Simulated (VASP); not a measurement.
# Te2HPt in VASP: single point with PBE+D3(BJ)

Aim: the single point of Te2HPt with PBE+D3(BJ).

Program: VASP 6.6.1. These are calculated values, not measurements. Logs are shortened: lines on timing, memory, paths and dates and some standing lists are left out, and cuts for length are marked.

## 1. The cell of the first run

The cell holds a slab with vacuum, 4 atoms: a = 3.974 Å, b = 3.974 Å, c = 18.316 Å, α = 90.00°, β = 90.00°, γ = 120.00°.

## 2. Single point, PBE+D3(BJ), collinear spin

File INCAR:

```
ALGO = Normal ; DIPOL = 0.5 0.5 0.333
EDIFF = 1E-6 ; ENCUT = 400
GGA = PE ; GGA_COMPAT = F
IDIPOL = 3 ; ISIF = 2
ISMEAR = 0 ; ISPIN = 2
IVDW = 12 ; LASPH = T
LCHARG = F ; LDIPOL = T
LMAXMIX = 4 ; LORBIT = 11
LREAL = F ; LWAVE = F
MAGMOM = 0 0 0 1 ; NBANDS = 24
NELM = 200 ; NELMDL = -8
PREC = Accurate ; SIGMA = 0.05
```

File KPOINTS:

```
k-points
0
Gamma
  9 9 1
```

File POSCAR:

```
Te2HPt
1.0
    3.9737191184      0.0000000000      0.0000000000
   -1.9868595592      3.4413417041      0.0000000000
    0.0000000000      0.0000000000     18.3162551744
Pt Te H
1 2 1
Direct
    0.0000000000      0.0000000000      0.2952638264
    0.3333333333      0.6666666667      0.3721424008
    0.6666666667      0.3333333333      0.2183852519
    0.6666666667      0.8333333333      0.4474879855
```

Potentials or basis: VASP PAW PBE potentials, release 64 (Pt, Te, H).

On the command line:

```
$ cat potpaw_PBE.64/Pt/POTCAR potpaw_PBE.64/Te/POTCAR potpaw_PBE.64/H/POTCAR > POTCAR
$ mpirun -np 1 vasp_std > vasp.out
```

OUTCAR:

```text
EDIFF = 1E-6
   ENCUT = 400
   GGA = PE
   ISIF = 2
   ISMEAR = 0
   ISPIN = 2
   IVDW = 12
   LASPH = T
   LORBIT = 11
   LREAL = F
   NELM = 200
   NELMDL = -8
   PREC = Accurate
 IVDW          = 12

 ion  position               nearest neighbor table
   1  0.000  0.000  0.295-   2 2.69   2 2.69   2 2.69   3 2.69   3 2.69   3 2.69
   2  0.333  0.667  0.372-   4 1.79   1 2.69   1 2.69   1 2.69   3 3.63   3 3.63   3 3.63
   3  0.667  0.333  0.218-   1 2.69   1 2.69   1 2.69   2 3.63   2 3.63   2 3.63
   4  0.667  0.833  0.447-   2 1.79

  LATTYP: Found a hexagonal cell.
 ALAT       =     3.9737191184
 C/A-ratio  =     4.6093482274

  Lattice vectors:

 A1 = (   3.9737191184,   0.0000000000,   0.0000000000)
 A2 = (  -1.9868595592,   3.4413417041,   0.0000000000)
 A3 = (   0.0000000000,   0.0000000000,  18.3162551744)

Analysis of symmetry for initial positions (statically):
=====================================================================
 Subroutine PRICEL returns:
 Original cell was already a primitive cell.

 Routine SETGRP: Setting up the symmetry group for a
 hexagonal supercell.

 Subroutine GETGRP returns: Found  2 space group operations
 (whereof  2 operations were pure point group operations)
 out of a pool of 24 trial point group operations.

The static configuration has the point symmetry C_1h.

Analysis of symmetry for dynamics (positions and initial velocities):
=====================================================================
 Subroutine PRICEL returns:
 Original cell was already a primitive cell.

 Routine SETGRP: Setting up the symmetry group for a
 hexagonal supercell.

 Subroutine GETGRP returns: Found  2 space group operations
 (whereof  2 operations were pure point group operations)
 out of a pool of 24 trial point group operations.

The dynamic configuration has the point symmetry C_1h.

Analysis of structural, dynamic, and magnetic symmetry:
=====================================================================
 Subroutine PRICEL returns:
 Original cell was already a primitive cell.

 Routine SETGRP: Setting up the symmetry group for a
 hexagonal supercell.

 Subroutine GETGRP returns: Found  2 space group operations
 (whereof  2 operations were pure point group operations)
 out of a pool of 24 trial point group operations.
[... 135 lines left out ...]
 spin polarized calculation
 Gauss-broadening in eV      SIGMA  =   0.05
  energy-cutoff  :      400.00
  volume of cell :      250.47
 maximum number of plane-waves:      4593
 NGX is ok and might be reduce to    28
   NGX = 13   NGY = 13   NGZ = 59

 dipolmoment           0.000000      0.000000      0.000006 electrons x Angstroem

 number of electron      22.9999998 magnetization      -0.0003561

 number of electron      22.9999998 magnetization       0.0000042

 dipolmoment           0.000000      0.000000     -0.014971 electrons x Angstroem

 Free energy of the ion-electron system (eV)
  ---------------------------------------------------
  ext. energy  EPLUGINS =         0.00000000
  ---------------------------------------------------
  free energy    TOTEN  =       -15.52693719 eV

  energy without entropy =      -15.52588352  energy(sigma->0) =      -15.52641035

 E-fermi :  -0.5168     XC(G=0):  -3.9955

 val. band max:       -0.5965691575   @ k =   0.2222   0.2222   0.0000
 cond. band min:      -0.4650156762   @ k =   0.0000   0.2222   0.0000
 fundamental gap:      0.1315534813
 Fermi energy:        -0.5168059137

 spin component 1

 k-point     1 :       0.0000    0.0000    0.0000
  band No.  band energies     occupation
      1     -13.9997      1.00000
      2     -12.1469      1.00000
      3      -6.8526      1.00000
      4      -5.9009      1.00000
      5      -5.8382      1.00000
      6      -4.0996      1.00000
[... 613 lines left out ...]
     22       7.3006      0.00000
     23       7.6453      0.00000

 [... further k-points ...]

 spin component 2

 k-point     1 :       0.0000    0.0000    0.0000
  band No.  band energies     occupation
      1     -13.9997      1.00000
      2     -12.1469      1.00000
      3      -6.8526      1.00000
      4      -5.9009      1.00000
      5      -5.8382      1.00000
      6      -4.0996      1.00000
[... 613 lines left out ...]
     22       7.2931      0.00000
     23       7.6456      0.00000

 [... further k-points ...]

 [bands above 23 left out]

------------------------ aborting loop because EDIFF is reached ----------------------------------------

 vacuum level on the upper side and lower side of the slab       (xc-potential included)        -0.095         0.096

 Edisp (eV)   -1.11451

 E8    (eV) :    -0.5303

  FORCE on cell =-STRESS in cart. coord.  units (eV):
  Direction    XX          YY          ZZ          XY          YZ          ZX
  --------------------------------------------------------------------------------------
  -------------------------------------------------------------------------------------
  Total       0.24490     2.38975     0.89864    -1.85750    -0.07229    -0.12521
  in kB       1.56652    15.28627     5.74826   -11.88165    -0.46239    -0.80089
  external pressure =        7.53 kB  Pullay stress =        0.00 kB

 VOLUME and BASIS-vectors are now :
 -----------------------------------------------------------------------------
  energy-cutoff  :      400.00
  volume of cell :      250.47
      direct lattice vectors                 reciprocal lattice vectors
     3.973719118  0.000000000  0.000000000     0.251653418  0.145292169  0.000000000
    -1.986859559  3.441341704  0.000000000     0.000000000  0.290584338  0.000000000
     0.000000000  0.000000000 18.316255174     0.000000000  0.000000000  0.054596313

 POSITION                                       TOTAL-FORCE (eV/Angst)
 -----------------------------------------------------------------------------------
      0.00000      0.00000      5.40813        -0.269970     -0.155867     -0.543537
     -0.00000      2.29423      6.81626         0.491188      0.283587      0.574985
      1.98686      1.14711      4.00000         0.047650      0.027511     -0.061979
      0.99343      2.86778      8.19630        -0.268868     -0.155231      0.030532
 -----------------------------------------------------------------------------------
    total drift:                               -0.000049     -0.000029     -0.000165

  FREE ENERGIE OF THE ION-ELECTRON SYSTEM (eV)
  ---------------------------------------------------
  free  energy   TOTEN  =       -16.6414496175 eV

  energy  without entropy=      -16.6403959523  energy(sigma->0) =      -16.64092278

 vacuum level on the upper side and lower side of the slab         3.802         3.999

 total charge

# of ion       s       p       d       tot
------------------------------------------
    1        0.668   0.615   8.134   9.418
    2        1.394   1.888   0.088   3.370
    3        1.386   1.889   0.056   3.331
    4        0.492   0.011   0.000   0.502
--------------------------------------------------
tot          3.940   4.403   8.278  16.622

 magnetization (x)

# of ion       s       p       d       tot
------------------------------------------
    1       -0.000   0.000  -0.000  -0.000
    2       -0.000   0.000  -0.000   0.000
    3       -0.000   0.000   0.000   0.000
    4       -0.000   0.000   0.000  -0.000
--------------------------------------------------
tot         -0.000   0.000  -0.000  -0.000
```

OSZICAR:

```text
N       E                     dE             d eps       ncg     rms          rms(c)
DAV:   1     0.122134444467E+03    0.12213E+03   -0.66713E+03  2400   0.580E+02
DAV:   2    -0.481096541773E+01   -0.12695E+03   -0.11861E+03  3192   0.125E+02
DAV:   3    -0.146019626166E+02   -0.97910E+01   -0.96884E+01  3088   0.385E+01
[... 21 lines left out ...]
DAV:  25    -0.155269179690E+02   -0.34731E-04   -0.28576E-06  2496   0.458E-03    0.183E-03
DAV:  26    -0.155269334088E+02   -0.15440E-04   -0.26413E-06  2544   0.410E-03    0.131E-03
DAV:  27    -0.155269349559E+02   -0.15471E-05   -0.32291E-07  2528   0.159E-03    0.836E-04
DAV:  28    -0.155269369413E+02   -0.19854E-05   -0.27959E-07  2336   0.138E-03    0.469E-04
DAV:  29    -0.155269371856E+02   -0.24426E-06   -0.77488E-08  2432   0.861E-04
   1 F= -.16641450E+02 E0= -.16640923E+02  d E =-.105367E-02  mag=     0.0000
```

Wall time 3.5 min (1 thread of Intel Xeon 6975P-C (Granite Rapids), shared host); peak memory 0.47 GiB.

What came out:

* Free energy: -16.6414 eV
* Largest force: 0.808 eV/Å
* Net moment: 0.00 μB per cell
* Valence electrons inside the program's atomic spheres: Pt 9.42; Te 3.37, 3.33; H 0.50
* Dispersion energy per atom: -0.279 eV

Forces in eV/Å, atoms in the order of the input:
```
Pt  -0.270 -0.156 -0.544
Te   0.491  0.284  0.575
Te   0.048  0.028 -0.062
H   -0.269 -0.155  0.031
```

Levels at points of the mesh, in eV from the Fermi level:
Spin up:
| k point | band 9 | band 10 | band 11 | band 12 | band 13 | band 14 |
| --- | --- | --- | --- | --- | --- | --- |
| (0.00, 0.00, 0.00) | -1.83 | -0.63 | -0.41 | 1.45 | 2.00 | 2.55 |
Spin down:
| k point | band 9 | band 10 | band 11 | band 12 | band 13 | band 14 |
| --- | --- | --- | --- | --- | --- | --- |
| (0.00, 0.00, 0.00) | -1.83 | -0.63 | -0.41 | 1.45 | 2.00 | 2.55 |

Caveat: spin-orbit coupling is left out, which moves the levels of the heavy elements.
